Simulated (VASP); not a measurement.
# ZnSe (F-43m) in VASP: G0W0 quasiparticle levels with PBE

Aim: the G0W0 quasiparticle levels of ZnSe with PBE.

All numbers are computed with VASP 6.6.1; they aren't measurements. Logs are shortened: lines on timing, memory, paths and dates and some standing lists are left out, and cuts for length are marked.

## Step 1: The cell of the first run

The structure is cubic, space group F-43m (No. 216). Conventional cell: a = 5.665 Å, b = 5.665 Å, c = 5.665 Å, α = 90.00°, β = 90.00°, γ = 90.00°. Zn (site symmetry -43m) has 4 Se at 2.45 Å within 3.2 Å. Se (site symmetry -43m) has 4 Zn at 2.45 Å within 3.2 Å.

## Step 2: G0W0 quasiparticle levels, PBE

Contents of POSCAR:

```
ZnSe
1.0
    0.0000000000      2.8324246788      2.8324246788
    2.8324246788      0.0000000000      2.8324246788
    2.8324246788      2.8324246788      0.0000000000
Zn Se
1 1
Direct
    0.0000000000      0.0000000000      0.0000000000
    0.2500000000      0.2500000000      0.2500000000
```

Contents of INCAR.step1:

```
PREC     = Accurate       # precision mode
ENCUT    = 500            # plane-wave cutoff, eV
EDIFF    = 1E-8           # SCF threshold, eV
ISMEAR   = 0              # smearing method
SIGMA    = 0.01           # smearing width, eV
LREAL    = False          # projectors in reciprocal space
LASPH    = True           # aspherical terms in the spheres
NELM     = 80             # most SCF steps
ALGO     = Normal         # electronic algorithm
LWAVE    = True           # write WAVECAR
LCHARG   = False          # write CHGCAR
GGA      = PE             # functional
```

Contents of INCAR.step2:

```
PREC     = Accurate       # precision mode
ENCUT    = 500            # plane-wave cutoff, eV
EDIFF    = 1E-8           # SCF threshold, eV
ISMEAR   = 0              # smearing method
SIGMA    = 0.01           # smearing width, eV
LREAL    = False          # projectors in reciprocal space
LASPH    = True           # aspherical terms in the spheres
NELM     = 1              # most SCF steps
ALGO     = Exact          # electronic algorithm
LWAVE    = True           # write WAVECAR
LCHARG   = False          # write CHGCAR
GGA      = PE             # functional
NBANDS   = 69             # bands
LOPTICS  = True           # frequency-dependent dielectric function
ISTART   = 1
```

Contents of INCAR.step3:

```
PREC     = Accurate       # precision mode
ENCUT    = 500            # plane-wave cutoff, eV
EDIFF    = 1E-8           # SCF threshold, eV
ISMEAR   = 0              # smearing method
SIGMA    = 0.01           # smearing width, eV
LREAL    = False          # projectors in reciprocal space
LASPH    = True           # aspherical terms in the spheres
ALGO     = EVGW0          # electronic algorithm
LWAVE    = False          # write WAVECAR
LCHARG   = False          # write CHGCAR
GGA      = PE             # functional
NELMGW   = 1            
NBANDS   = 69             # bands
ENCUTGW  = 150.0          # cutoff of the response function
NOMEGA   = 48             # frequency points
PRECFOCK = Fast         
ISTART   = 1            
NBANDSGW = 17
```

Contents of KPOINTS:

```
regular mesh
0
Gamma
  8 8 8
```

Potentials or basis: VASP PAW PBE potentials, release 64 (Zn_GW, Se_GW).

Command:

```console
> cat potpaw_PBE.64/Zn_GW/POTCAR potpaw_PBE.64/Se_GW/POTCAR > POTCAR
> cp INCAR.step1 INCAR
> mpirun -np 1 vasp_std > vasp.out
> cp INCAR.step2 INCAR
> mpirun -np 1 vasp_std > vasp.out
> cp INCAR.step3 INCAR
> mpirun -np 1 vasp_std > vasp.out
```

OUTCAR:

```text
PREC = Accurate
   ENCUT = 500
   EDIFF = 1E-8
   ISMEAR = 0
   LREAL = False
   LASPH = True
   GGA = PE
   NELMGW = 1
   ENCUTGW = 150.0
   PRECFOCK = Fast
   ISTART = 1

 ion  position               nearest neighbor table
   1  0.000  0.000  0.000-   2 2.45   2 2.45   2 2.45   2 2.45
   2  0.250  0.250  0.250-   1 2.45   1 2.45   1 2.45   1 2.45

  LATTYP: Found a face centered cubic cell.
 ALAT       =     5.6648493576

  Lattice vectors:

 A1 = (   0.0000000000,   2.8324246788,   2.8324246788)
 A2 = (   2.8324246788,   0.0000000000,   2.8324246788)
 A3 = (   2.8324246788,   2.8324246788,   0.0000000000)

Analysis of symmetry for initial positions (statically):
=====================================================================
 Subroutine PRICEL returns:
 Original cell was already a primitive cell.

 Routine SETGRP: Setting up the symmetry group for a
 face centered cubic supercell.

 Subroutine GETGRP returns: Found 24 space group operations
 (whereof 24 operations were pure point group operations)
 out of a pool of 48 trial point group operations.

The static configuration has the point symmetry T_d .

Analysis of symmetry for dynamics (positions and initial velocities):
=====================================================================
 Subroutine PRICEL returns:
 Original cell was already a primitive cell.

 Routine SETGRP: Setting up the symmetry group for a
 face centered cubic supercell.

 Subroutine GETGRP returns: Found 24 space group operations
 (whereof 24 operations were pure point group operations)
 out of a pool of 48 trial point group operations.

The dynamic configuration has the point symmetry T_d .

 Subroutine INISYM returns: Found 24 space group operations
 (whereof 24 operations are pure point group operations),
 and found     1 'primitive' translations

----------------------------------------------------------------------------------------

                                     Primitive cell

  volume of cell :      45.4470

  direct lattice vectors                    reciprocal lattice vectors
     0.000000000  2.832424679  2.832424679    -0.176527201  0.176527201  0.176527201
     2.832424679  0.000000000  2.832424679     0.176527201 -0.176527201  0.176527201
     2.832424679  2.832424679  0.000000000     0.176527201  0.176527201 -0.176527201

  length of vectors
     4.005653395  4.005653395  4.005653395     0.305754081  0.305754081  0.305754081

  position of ions in fractional coordinates (direct lattice)
     0.000000000  0.000000000  0.000000000
     0.250000000  0.250000000  0.250000000

  ion indices of the primitive-cell ions
   primitive index   ion index
                 1           1
                 2           2

----------------------------------------------------------------------------------------

 KPOINTS: regular mesh

Automatic generation of k-mesh.
 Grid dimensions read from file:
 generate k-points for:    8    8    8

 Generating k-lattice:

  Cartesian coordinates                     Fractional coordinates (reciprocal lattice)
    -0.022065900  0.022065900  0.022065900     0.125000000  0.000000000  0.000000000
     0.022065900 -0.022065900  0.022065900     0.000000000  0.125000000  0.000000000
     0.022065900  0.022065900 -0.022065900     0.000000000  0.000000000  0.125000000

  Length of vectors
     0.038219260  0.038219260  0.038219260

  Shift w.r.t. Gamma in fractional coordinates (k-lattice)
     0.000000000  0.000000000  0.000000000

 Subroutine IBZKPT returns following result:
 ===========================================

 Found     29 irreducible k-points:

 Following reciprocal coordinates:
            Coordinates               Weight
  0.000000  0.000000  0.000000      1.000000
  0.125000  0.000000  0.000000      8.000000
  0.250000  0.000000  0.000000      8.000000
  0.375000  0.000000  0.000000      8.000000
  0.500000  0.000000  0.000000      4.000000
  0.125000  0.125000  0.000000      6.000000
[... 16 lines left out ...]
  0.500000  0.250000  0.125000     48.000000
 -0.375000  0.250000  0.125000     24.000000
 [... further k-points ...]
   k-points           NKPTS =     29   k-points in BZ     NKDIM =    512   number of bands    NBANDS=     69
   number of dos      NEDOS =    301   number of ions     NIONS =      2
   total plane-waves  NPLWV =  27000
   dimension x,y,z NGX =    30 NGY =   30 NGZ =   30
   dimension x,y,z NGXF=    60 NGYF=   60 NGZF=   60
   ions per type =               1   1
   NGX,Y,Z   is equivalent  to a cutoff of  12.45, 12.45, 12.45 a.u.
   NGXF,Y,Z  is equivalent  to a cutoff of  24.90, 24.90, 24.90 a.u.
 SYSTEM =  unknown system
   PREC   = accura    normal or accurate (medium, high low for compatibility)
   ISTART =      1    job   : 0-new  1-cont  2-samecut
   ICHARG =      0    charge: 1-file 2-atom 10-const
   ISPIN  =      1    spin polarized calculation?
   LNONCOLLINEAR =      F non collinear calculations
   LSORBIT =      F    spin-orbit coupling
   LASPH  =      T    aspherical Exc in radial PAW
   ENCUT  =  500.0 eV  36.75 Ry    6.06 a.u.   7.30  7.30  7.30*2*pi/ulx,y,z
   NELM   =     60;   NELMIN=  2; NELMDL=  0     # of ELM steps
   EDIFF  = 0.1E-07   stopping-criterion for ELM
   LREAL  =      F    real-space projection
   EDIFFG = 0.1E-06   stopping-criterion for IOM
   NSW    =      0    number of steps for IOM
   IBRION =     -1    ionic relax: 0-MD 1-quasi-New 2-CG
   NFREE  =      0    steps in history (QN), initial steepest desc. (CG)
   ISIF   =      0    stress and relaxation
   ISYM   =      3    0-nonsym 1-usesym 2-fastsym
   POTIM  = 0.5000    time-step for ionic-motion
   TEBEG  =    0.0;   TEEND  =   0.0 temperature during run
   PSTRESS=    0.0 pullay stress
   NELECT =      18.0000    total number of electrons
   NUPDOWN=      -1.0000    fix difference up-down
   EMIN   =  10.00;   EMAX   =-10.00  energy-range for DOS
   EFERMI =   0.00;   METHOD = LEGACY
   ISMEAR =     0;   SIGMA  =   0.01  broadening in eV -4-tet -1-fermi 0-gaus
   EFERMI_NEDOS =   21; number of points for ismear=-14 and -15
   IALGO  =     38    algorithm
   IMIX   =      4    mixing-type and parameters
     AMIX     =   0.40;   BMIX     =  1.00
     AMIX_MAG =   1.60;   BMIX_MAG =  1.00
  volume/ion in A,a.u.               =      22.72       153.35
  Fermi-wavevector in a.u.,A,eV,Ry     =   1.202257  2.271936 19.666157  1.445422
  Thomas-Fermi vector in A             =   2.338043
   LORBIT       =      0    0 simple, 1 ext, 2 COOP (PROOUT), +10 PAW based schemes
   GGA     = PE    functional components
   LHFCALC =     T    Hartree Fock is set to
   PRECFOCK=fast      Normal, Fast or Accurate (Low or Medium for compatibility)
   ENCUT4O =  -1.0   cutoff for four orbital integrals eV
   NKREDX  =     1    reduce k-point grid by
   NKREDY  =     1    reduce k-point grid by
   NKREDZ  =     1    reduce k-point grid by
   AEXX    =    1.0000 exact exchange contribution
   HFSCREEN=    0.0000 screening length (either q_TF or 0.3 A-1)
   HFSCREENC=   0.0000 screening length for correlation (either q_TF or 0.3 A-1)
   ENCUTFOCK=  -1.0 apply spherical cutoff to Coloumb kernel
   IVDW    =     0    specifies the selected vdW correction
   LEPSILON=     F    determine dielectric tensor
   LRPA    =     F    only Hartree local field effects (RPA)
   LRPAFORCE           =     F    calculate RPA forces
   ENCUTGW             = 150.0    cutoff for response function in eV
   ENCUTGWSOFT         = 120.0    soft cutoff for Coulomb kernel in GW response function in eV
   ENCUTLF             =  -1.0    cutoff for local field effects
   NELMGW              =     1    number of iterations in solving QP/BSE equation
   NELMHF              =     1    number of iterations in the inner HF iteration
   NKREDLFX            =     1    NKREDLFY  =   1   NKREDLFZ  =   1
 non-spin polarized calculation
 Gauss-broadening in eV      SIGMA  =   0.01
  energy-cutoff  :      500.00
  volume of cell :       45.45
 maximum number of plane-waves:      1174
 NGX is ok and might be reduce to    30
  NGX = 18; NGY = 18; NGZ = 18
   NGX = 15   NGY = 15   NGZ = 15
 maximum number of plane-waves:       200
 NGX is ok and might be reduce to    18

 QP shifts <psi_nk| G(iteration)W_0 |psi_nk>: iteration 1
 for sc-GW calculations column KS-energies equals QP-energies in previous step
 and V_xc(KS)=  KS-energies - (<T + V_ion + V_H > + <T+V_H+V_ion>^1  + <V_x>^1)

 k-point   1 :       0.0000    0.0000    0.0000
  band No.  KS-energies  QP-energies   sigma(KS)   V_xc(KS)     V^pw_x(r,r')   Z            occupation Imag(sigma)

      1     -10.6096     -10.9985     -12.9114     -12.3168     -19.8535       0.6541       2.0000       1.1176
      2      -3.8884      -5.3871     -21.9188     -19.6743     -30.8280       0.6677       2.0000       0.2840
      3      -3.8884      -5.3871     -21.9188     -19.6743     -30.8280       0.6677       2.0000       0.2840
      4      -3.8884      -5.3871     -21.9188     -19.6743     -30.8280       0.6677       2.0000       0.2840
      5      -3.5169      -5.1144     -22.8696     -20.4977     -32.0529       0.6735       2.0000       0.2702
      6      -3.5169      -5.1144     -22.8696     -20.4977     -32.0529       0.6735       2.0000       0.2702
[... 9 lines left out ...]
     16      14.1199      14.5581      -9.7597     -10.3347      -5.0246       0.7620       0.0000      -0.2870
     17      15.7132      15.7588      -7.5747      -7.6339      -2.2891       0.7704       0.0000      -0.5049

 k-point   2 :       0.1250    0.0000    0.0000
  band No.  KS-energies  QP-energies   sigma(KS)   V_xc(KS)     V^pw_x(r,r')   Z            occupation Imag(sigma)

      1     -10.5087     -10.8983     -12.9734     -12.3790     -19.8781       0.6555       2.0000       1.1059
      2      -3.8818      -5.3707     -21.7439     -19.5166     -30.5704       0.6685       2.0000       0.2847
      3      -3.8727      -5.3754     -21.9524     -19.7058     -30.8708       0.6689       2.0000       0.2840
      4      -3.8727      -5.3754     -21.9524     -19.7058     -30.8708       0.6689       2.0000       0.2840
      5      -3.5185      -5.1140     -22.8632     -20.4922     -32.0463       0.6729       2.0000       0.2704
      6      -3.5185      -5.1140     -22.8632     -20.4922     -32.0463       0.6729       2.0000       0.2704
[... 9 lines left out ...]
     16      13.4538      13.7731      -7.8873      -8.3083      -2.6725       0.7585       0.0000      -0.3158
     17      15.1060      15.1621      -7.3923      -7.4652      -2.2587       0.7696       0.0000      -0.4045

 k-point   3 :       0.2500    0.0000    0.0000
  band No.  KS-energies  QP-energies   sigma(KS)   V_xc(KS)     V^pw_x(r,r')   Z            occupation Imag(sigma)
[... 421 lines left out ...]
      1      -9.7953     -10.1839     -13.5160     -12.9355     -20.1931       0.6695       2.0000       1.0170
      2      -3.7932      -5.2974     -21.8463     -19.6086     -30.6798       0.6722       2.0000       0.2839
      3      -3.7616      -5.2851     -22.1211     -19.8572     -31.0745       0.6730       2.0000       0.2833
      4      -3.6298      -5.1391     -21.8024     -19.5646     -30.5675       0.6745       2.0000       0.2818
      5      -3.5047      -5.1002     -22.8452     -20.4812     -32.0293       0.6749       2.0000       0.2720
      6      -3.4529      -5.0039     -22.4974     -20.2025     -31.5036       0.6758       2.0000       0.2768
[... 9 lines left out ...]
     16      16.3499      16.5982      -8.1507      -8.4730      -2.8979       0.7705       0.0000      -0.4902
     17      16.9018      17.4313      -9.8139     -10.5136      -4.1755       0.7568       0.0000      -0.6318

 k-point  24 :      -0.3750    0.2500    0.1250
  band No.  KS-energies  QP-energies   sigma(KS)   V_xc(KS)     V^pw_x(r,r')   Z            occupation Imag(sigma)

      1      -9.6858     -10.0737     -13.6227     -13.0459     -20.2732       0.6725       2.0000       1.0006
      2      -3.7848      -5.3002     -21.9602     -19.7076     -30.8434       0.6727       2.0000       0.2831
      3      -3.7473      -5.2740     -22.1840     -19.9154     -31.1590       0.6730       2.0000       0.2831
      4      -3.5492      -5.1262     -22.6413     -20.2976     -31.7658       0.6728       2.0000       0.2757
      5      -3.5101      -5.1012     -22.8430     -20.4810     -32.0260       0.6736       2.0000       0.2725
      6      -3.3077      -4.8521     -22.6762     -20.3881     -31.7246       0.6750       2.0000       0.2796
[... 9 lines left out ...]
     16      16.2139      16.5527      -8.7258      -9.1705      -3.2825       0.7616       0.0000      -0.5138
     17      16.6420      17.1954      -9.6907     -10.4161      -4.1575       0.7630       0.0000      -0.6178

 [... further k-points ...]
```

Run time: 29 min. Hardware: 1 thread of Intel Xeon 6975P-C (Granite Rapids), shared host; peak memory 1.3 GiB.

Results:

| Quantity | Value |
| --- | --- |
| Quasiparticle gap | 2.46 eV |
| Least direct quasiparticle gap | 2.46 eV |
| Band gap of the starting levels on the mesh | 1.28 eV |
| Least direct gap of the starting levels on the mesh | 1.28 eV |

Caveat: bands, screening cutoff and mesh are small and nothing is extrapolated, so the quasiparticle values aren't converged.
